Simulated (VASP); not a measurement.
Crystal: PbI7.

```
CELL_PARAMETERS angstrom
0.00000 5.38301 5.38301
5.38301 0.00000 5.38301
5.38301 5.38301 0.00000
ATOMIC_POSITIONS crystal
Pb 0.00000 0.00000 0.00000
I 0.50000 0.50000 0.50000
I 0.00000 0.50000 0.00000
I 0.50000 0.00000 0.00000
I 0.00000 0.50000 0.50000
I 0.50000 0.00000 0.50000
I 0.00000 0.00000 0.50000
I 0.50000 0.50000 0.00000
```

The cell was generated, and may not be a known phase.

* Program: VASP 6.6.1
* Task: relaxation of cell and atoms
* Functional: PBE
* Potentials or basis: VASP PAW PBE potentials, release 64 (Pb_d, I)
* Cutoff: 600 eV
* k mesh: 6 × 6 × 6
* Occupations: gaussian, width 0.1 eV
* Spin: no spin polarisation

At the start: pressure -1.6 GPa; volume 39.00 Å³/atom.

Where does the relaxation end?

Over 3 steps the energy falls by 17.9 meV/atom and the volume is 35.84 Å³/atom (-8.1 %); space group Fm-3m (No. 225, to 0.1 Å) before and after.

The path:
```
step  energy change (eV)  largest force (eV/Å)  pressure (GPa)  volume (Å³)
   1              0.0000                0.0000           -1.64       311.96
   2             -0.1278                0.0000           -0.61       294.30
   3             -0.1435                0.0000           -0.03       286.73
```

Final structure:
```
Pb I
1.0
     0.00000    5.23374    5.23374
     5.23374    0.00000    5.23374
     5.23374    5.23374    0.00000
Pb I
1 7
Direct
  0.00000 0.00000 0.00000
  0.50000 0.50000 0.50000
  0.00000 0.50000 0.00000
  0.50000 0.00000 0.00000
  0.00000 0.50000 0.50000
  0.50000 0.00000 0.50000
  0.00000 0.00000 0.50000
  0.50000 0.50000 0.00000
```

Caveat: an odd number of electrons without spin polarisation forces a metal; a magnetic or distorted state may lie lower.

Timing: the PBE cell relaxation behind this (8 atoms in its input) took 8.6 min (wall time) on one MPI rank of Intel Xeon 6975P-C (Granite Rapids). Command: `mpirun -np 1 vasp_std > vasp.out`. The host was shared with other jobs.
